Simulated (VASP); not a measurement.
# BN in VASP: notebook

Runs on BN. Level: r2SCAN. Tasks: single point.

Everything below comes from runs of VASP 6.6.1. Logs are shortened: lines on timing, memory, paths and dates and some standing lists are left out, and cuts for length are marked.

### Step 1. The cell of the first run

The cell holds a slab with vacuum, 2 atoms: a = 2.457 Å, b = 2.457 Å, c = 28.000 Å, α = 90.00°, β = 90.00°, γ = 120.00°.

### Step 2. Single point, r2SCAN

File POSCAR:

```
BN
1.0
    2.4570000000      0.0000000000      0.0000000000
   -1.2285000000      2.1278244171      0.0000000000
    0.0000000000      0.0000000000     28.0000000000
B N
1 1
Direct
    0.3333333333      0.6666666667      0.5127500000
    0.6666666667      0.3333333333      0.4872500000
```

File INCAR.step1:

```
ALGO = Normal ; DIPOL = 0.5 0.5 0.500
EDIFF = 1E-5 ; ENCUT = 580
GGA = PE ; GGA_COMPAT = False
IDIPOL = 3 ; ISMEAR = 0
LASPH = True ; LCHARG = False
LDIPOL = True ; LREAL = False
LWAVE = True ; NBANDS = 11
NELM = 120 ; NELMDL = -8
PREC = Accurate ; SIGMA = 0.02
```

File INCAR.step2:

```
ALGO = Normal ; DIPOL = 0.5 0.5 0.500
EDIFF = 1E-6 ; ENCUT = 580
GGA_COMPAT = False ; IDIPOL = 3
ISIF = 2 ; ISMEAR = 0
ISTART = 1 ; LASPH = True
LCHARG = True ; LDIPOL = True
LELF = True ; LMIXTAU = True
LREAL = False ; LVACPOTAV = True
LVHAR = True ; LWAVE = False
METAGGA = R2SCAN ; NBANDS = 11
NELM = 120 ; PREC = Accurate
SIGMA = 0.02
```

File KPOINTS:

```
k-points
0
Gamma
  12 12 1
```

Potentials or basis: VASP PAW PBE potentials, release 64 (B, N).

Run with:

```
cat potpaw_PBE.64/B/POTCAR potpaw_PBE.64/N/POTCAR > POTCAR
cp INCAR.step1 INCAR
mpirun -np 1 vasp_std > vasp.out
cp INCAR.step2 INCAR
mpirun -np 1 vasp_std > vasp.out
```

OUTCAR:

```text
EDIFF = 1E-6
   ENCUT = 580
   ISIF = 2
   ISMEAR = 0
   ISTART = 1
   LASPH = True
   LREAL = False
   METAGGA = R2SCAN
   NELM = 120
   PREC = Accurate

 ion  position               nearest neighbor table
   1  0.333  0.667  0.513-   2 1.59   2 1.59   2 1.59
   2  0.667  0.333  0.487-   1 1.59   1 1.59   1 1.59

  LATTYP: Found a hexagonal cell.
 ALAT       =     2.4570000000
 C/A-ratio  =    11.3960113960

  Lattice vectors:

 A1 = (   2.4570000000,   0.0000000000,   0.0000000000)
 A2 = (  -1.2285000000,   2.1278244171,   0.0000000000)
 A3 = (   0.0000000000,   0.0000000000,  28.0000000000)

Analysis of symmetry for initial positions (statically):
=====================================================================
 Subroutine PRICEL returns:
 Original cell was already a primitive cell.

 Routine SETGRP: Setting up the symmetry group for a
 hexagonal supercell.

 Subroutine GETGRP returns: Found  6 space group operations
 (whereof  6 operations were pure point group operations)
 out of a pool of 24 trial point group operations.

The static configuration has the point symmetry C_3v.

Analysis of symmetry for dynamics (positions and initial velocities):
=====================================================================
 Subroutine PRICEL returns:
 Original cell was already a primitive cell.

 Routine SETGRP: Setting up the symmetry group for a
 hexagonal supercell.

 Subroutine GETGRP returns: Found  6 space group operations
 (whereof  6 operations were pure point group operations)
 out of a pool of 24 trial point group operations.

The dynamic configuration has the point symmetry C_3v.

 Subroutine INISYM returns: Found  6 space group operations
 (whereof  6 operations are pure point group operations),
 and found     1 'primitive' translations

----------------------------------------------------------------------------------------

                                     Primitive cell

  volume of cell :     146.3858

  direct lattice vectors                    reciprocal lattice vectors
     2.457000000  0.000000000  0.000000000     0.407000407  0.234981795  0.000000000
    -1.228500000  2.127824417  0.000000000     0.000000000  0.469963589  0.000000000
     0.000000000  0.000000000 28.000000000     0.000000000  0.000000000  0.035714286

  length of vectors
     2.457000000  2.457000000 28.000000000     0.469963589  0.469963589  0.035714286

  position of ions in fractional coordinates (direct lattice)
     0.333333333  0.666666667  0.512750000
     0.666666667  0.333333333  0.487250000

  ion indices of the primitive-cell ions
   primitive index   ion index
                 1           1
                 2           2

----------------------------------------------------------------------------------------

 KPOINTS: k-points

Automatic generation of k-mesh.
 Grid dimensions read from file:
 generate k-points for:   12   12    1

 Generating k-lattice:

  Cartesian coordinates                     Fractional coordinates (reciprocal lattice)
     0.033916701  0.019581816  0.000000000     0.083333333  0.000000000  0.000000000
     0.000000000  0.039163632  0.000000000     0.000000000  0.083333333  0.000000000
     0.000000000  0.000000000  0.035714286     0.000000000  0.000000000  1.000000000

  Length of vectors
     0.039163632  0.039163632  0.035714286

  Shift w.r.t. Gamma in fractional coordinates (k-lattice)
     0.000000000  0.000000000  0.000000000

 Subroutine IBZKPT returns following result:
 ===========================================

 Found     19 irreducible k-points:

 Following reciprocal coordinates:
            Coordinates               Weight
  0.000000  0.000000  0.000000      1.000000
  0.083333  0.000000  0.000000      6.000000
  0.166667  0.000000  0.000000      6.000000
  0.250000  0.000000  0.000000      6.000000
  0.333333  0.000000  0.000000      6.000000
  0.416667  0.000000  0.000000      6.000000
[... 11 lines left out ...]
  0.333333  0.250000  0.000000     12.000000
  0.333333  0.333333  0.000000      2.000000
   k-points           NKPTS =     19   k-points in BZ     NKDIM =     19   number of bands    NBANDS=     11
   number of dos      NEDOS =    301   number of ions     NIONS =      2
   total plane-waves  NPLWV =  89600
   dimension x,y,z NGX =    20 NGY =   20 NGZ =  224
   dimension x,y,z NGXF=    40 NGYF=   40 NGZF=  448
   ions per type =               1   1
   NGX,Y,Z   is equivalent  to a cutoff of  13.53, 13.53, 13.30 a.u.
   NGXF,Y,Z  is equivalent  to a cutoff of  27.06, 27.06, 26.60 a.u.
 SYSTEM =  unknown system
   PREC   = accura    normal or accurate (medium, high low for compatibility)
   ISTART =      1    job   : 0-new  1-cont  2-samecut
   ICHARG =      0    charge: 1-file 2-atom 10-const
   ISPIN  =      1    spin polarized calculation?
   LNONCOLLINEAR =      F non collinear calculations
   LSORBIT =      F    spin-orbit coupling
   LASPH  =      T    aspherical Exc in radial PAW
   ENCUT  =  580.0 eV  42.63 Ry    6.53 a.u.   4.82  4.82 54.98*2*pi/ulx,y,z
   NELM   =    120;   NELMIN=  2; NELMDL=  0     # of ELM steps
   EDIFF  = 0.1E-05   stopping-criterion for ELM
   LREAL  =      F    real-space projection
   EDIFFG = 0.1E-04   stopping-criterion for IOM
   NSW    =      0    number of steps for IOM
   IBRION =     -1    ionic relax: 0-MD 1-quasi-New 2-CG
   NFREE  =      0    steps in history (QN), initial steepest desc. (CG)
   ISIF   =      2    stress and relaxation
   ISYM   =      2    0-nonsym 1-usesym 2-fastsym
   POTIM  = 0.5000    time-step for ionic-motion
   TEBEG  =    0.0;   TEEND  =   0.0 temperature during run
   PSTRESS=    0.0 pullay stress
   NELECT =       8.0000    total number of electrons
   NUPDOWN=      -1.0000    fix difference up-down
   EMIN   =  10.00;   EMAX   =-10.00  energy-range for DOS
   EFERMI =   0.00;   METHOD = LEGACY
   ISMEAR =     0;   SIGMA  =   0.02  broadening in eV -4-tet -1-fermi 0-gaus
   EFERMI_NEDOS =   21; number of points for ismear=-14 and -15
   IALGO  =     38    algorithm
   IMIX   =      4    mixing-type and parameters
     AMIX     =   0.40;   BMIX     =  1.00
     AMIX_MAG =   1.60;   BMIX_MAG =  1.00
  volume/ion in A,a.u.               =      73.19       493.93
  Fermi-wavevector in a.u.,A,eV,Ry     =   0.621258  1.174007  5.251321  0.385961
  Thomas-Fermi vector in A             =   1.680698
   LORBIT       =      0    0 simple, 1 ext, 2 COOP (PROOUT), +10 PAW based schemes
   METAGGA = R2SCAN    functional components
   LHFCALC =     F    Hartree Fock is set to
   AEXX    =    0.0000 exact exchange contribution
   IVDW    =     0    specifies the selected vdW correction
   LEPSILON=     F    determine dielectric tensor
   LRPA    =     F    only Hartree local field effects (RPA)
 non-spin polarized calculation
 Gauss-broadening in eV      SIGMA  =   0.02
  energy-cutoff  :      580.00
  volume of cell :      146.39
 maximum number of plane-waves:      4684
 NGX is ok and might be reduce to    20
   NGX =  9   NGY =  9   NGZ =109

 number of electron       8.0000000 magnetization

 dipolmoment           0.000000      0.000000     -0.099710 electrons x Angstroem

 Free energy of the ion-electron system (eV)
  ---------------------------------------------------
  ext. energy  EPLUGINS =         0.00000000
  ---------------------------------------------------
  free energy    TOTEN  =       -15.32734154 eV

  energy without entropy =      -15.32704709  energy(sigma->0) =      -15.32719431

 E-fermi :  -3.5410     XC(G=0):  -1.7130

 val. band max:       -3.6250636703   @ k =   0.0833   0.0000   0.0000
 cond. band min:      -3.5273513838   @ k =   0.0833   0.0000   0.0000
 fundamental gap:      0.0977122865
 Fermi energy:        -3.5410327907

 k-point     1 :       0.0000    0.0000    0.0000
  band No.  band energies     occupation
      1     -22.9541      2.00000
      2     -10.9785      2.00000
      3      -3.7437      2.00000
      4      -3.3562      0.00000
      5      -3.3562      0.00000
      6      -0.7498      0.00000
      7      -0.1769      0.00000
      8       0.7572      0.00000
      9       2.0129      0.00000
     10       2.8763      0.00000
     11       3.1426      0.00000

 k-point     2 :       0.0833    0.0000    0.0000
  band No.  band energies     occupation
      1     -22.7924      2.00000
      2     -10.7930      2.00000
      3      -4.1496      2.00000
      4      -3.6251      2.00000
      5      -3.5274      0.33333
      6      -0.5243      0.00000
      7       0.0491      0.00000
      8       0.9824      0.00000
      9       2.2387      0.00000
     10       3.1007      0.00000
     11       3.3713      0.00000

 k-point     3 :       0.1667    0.0000    0.0000
  band No.  band energies     occupation
      1     -22.3150      2.00000
      2     -10.2472      2.00000
      3      -5.9166      2.00000
      4      -4.2798      2.00000
      5      -3.1321      0.00000
      6       0.1486      0.00000
      7       0.7251      0.00000
      8       1.6553      0.00000
      9       2.9129      0.00000
     10       3.7669      0.00000
     11       4.0569      0.00000
[... 197 lines left out ...]
 k-point    18 :       0.3333    0.2500    0.0000
  band No.  band energies     occupation
      1     -18.6481      2.00000
      2     -11.7573      2.00000
      3      -9.7330      2.00000
      4      -5.9021      2.00000
      5      -1.8083      0.00000
      6       3.3771      0.00000
      7       6.4504      0.00000
      8       7.8095      0.00000
      9       8.3286      0.00000
     10       9.1833      0.00000
     11      10.0982      0.00000

 k-point    19 :       0.3333    0.3333    0.0000
  band No.  band energies     occupation
      1     -18.4022      2.00000
      2     -11.1896      2.00000
      3     -10.9085      2.00000
      4      -5.6323      2.00000
      5      -1.6820      0.00000
      6       2.9701      0.00000
      7       6.6978      0.00000
      8       9.8389      0.00000
      9       9.9880      0.00000
     10      10.3046      0.00000
     11      10.7092      0.00000

------------------------ aborting loop because EDIFF is reached ----------------------------------------

  FORCE on cell =-STRESS in cart. coord.  units (eV):
  Direction    XX          YY          ZZ          XY          YZ          ZX
  --------------------------------------------------------------------------------------
  -------------------------------------------------------------------------------------
  Total        1.7690286      1.7690286     -7.4335460      0.0000000     -0.0000000      0.0000000
  in kB       19.3618327     19.3618327    -81.3593817      0.0000000     -0.0000000      0.0000000
  external PRESSURE =     -14.2119055 kB  Pullay stress =       0.0000000 kB

 VOLUME and BASIS-vectors are now :
 -----------------------------------------------------------------------------
  energy-cutoff  :      580.00
  volume of cell :      146.39
      direct lattice vectors                 reciprocal lattice vectors
     2.457000000  0.000000000  0.000000000     0.407000407  0.234981795  0.000000000
    -1.228500000  2.127824417  0.000000000     0.000000000  0.469963589  0.000000000
     0.000000000  0.000000000 28.000000000     0.000000000  0.000000000  0.035714286

 POSITION                                       TOTAL-FORCE (eV/Angst)
 -----------------------------------------------------------------------------------
     -0.00000      1.41855     14.35700         0.000000      0.000000    -10.394808
      1.22850      0.70927     13.64300         0.000000      0.000000     10.394808
 -----------------------------------------------------------------------------------
    total drift:                               -0.000000     -0.000000     -0.000004

  FREE ENERGIE OF THE ION-ELECTRON SYSTEM (eV)
  ---------------------------------------------------
  free  energy   TOTEN  =       -15.3273415380 eV

  energy  without entropy=      -15.3270470858  energy(sigma->0) =      -15.32719431

 vacuum level on the upper side and lower side of the slab        -0.694         2.757
```

Run time: 2 min. Hardware: 1 thread of AMD EPYC 9R45 (Zen 5), shared host; peak memory 0.28 GiB.

Results:

```yaml
Free_energy: -15.3273 eV
Largest_force: 10.395 eV/Å
Band_gap_on_the_k_mesh: zero (band 4 reaches -3.36 eV, above the bottom of band 5 at -3.53 eV)
```

Forces in eV/Å, atoms in the order of the input:
```
B     0.000   0.000 -10.395
N     0.000   0.000  10.395
```

Caveat: the PAW data sets were made with another functional, which shifts forces and pressure a little.

### Step 3. Single point, r2SCAN

File POSCAR:

```
BN
1.0
    2.4570000000      0.0000000000      0.0000000000
   -1.2285000000      2.1278244171      0.0000000000
    0.0000000000      0.0000000000     28.0000000000
B N
1 1
Direct
    0.3333333333      0.6666666667      0.5178571429
    0.6666666667      0.3333333333      0.4821428571
```

File INCAR.step1:

```
ALGO = Normal ; DIPOL = 0.5 0.5 0.500
EDIFF = 1E-5 ; ENCUT = 580
GGA = PE ; GGA_COMPAT = F
IDIPOL = 3 ; ISMEAR = 0
LASPH = T ; LCHARG = F
LDIPOL = T ; LREAL = F
LWAVE = T ; NBANDS = 11
NELM = 120 ; NELMDL = -8
PREC = Accurate ; SIGMA = 0.02
```

File INCAR.step2:

```
ALGO = Normal ; DIPOL = 0.5 0.5 0.500
EDIFF = 1E-6 ; ENCUT = 580
GGA_COMPAT = F ; IDIPOL = 3
ISIF = 2 ; ISMEAR = 0
ISTART = 1 ; LASPH = T
LCHARG = F ; LDIPOL = T
LMIXTAU = T ; LREAL = F
LWAVE = F ; METAGGA = R2SCAN
NBANDS = 11 ; NELM = 120
PREC = Accurate ; SIGMA = 0.02
```

KPOINTS is that of step 2.

Potentials or basis: VASP PAW PBE potentials, release 64 (B, N).

Run with:

```
cat potpaw_PBE.64/B/POTCAR potpaw_PBE.64/N/POTCAR > POTCAR
cp INCAR.step1 INCAR
mpirun -np 1 vasp_std > vasp.out
cp INCAR.step2 INCAR
mpirun -np 1 vasp_std > vasp.out
```

It took 1.8 min on 1 thread of AMD EPYC 9R45 (Zen 5), shared host; peak memory 0.29 GiB.

The run converged. Its results:

```
Free energy            : -12.6848 eV
Largest force          : 7.834 eV/Å
Band gap on the k mesh : zero (band 4 reaches -3.48 eV, above the bottom of band 5 at -5.01 eV)
```

Forces in eV/Å, atoms in the order of the input:
```
B    0.000  0.000 -7.834
N    0.000  0.000  7.834
```

Levels at points of the mesh, in eV from the Fermi level:
```tsv
k point	band 1	band 2	band 3	band 4	band 5	band 6	band 7	band 8	band 9
(0.00, 0.00, 0.00)	-18.61	-7.68	-1.31	1.52	1.52	4.70	5.34	6.22	7.29
(0.50, 0.00, 0.00)	-14.59	-8.30	-3.09	-1.08	0.43	4.95	10.11	10.27	12.13
```

Caveat: the PAW data sets were made with another functional, which shifts forces and pressure a little.
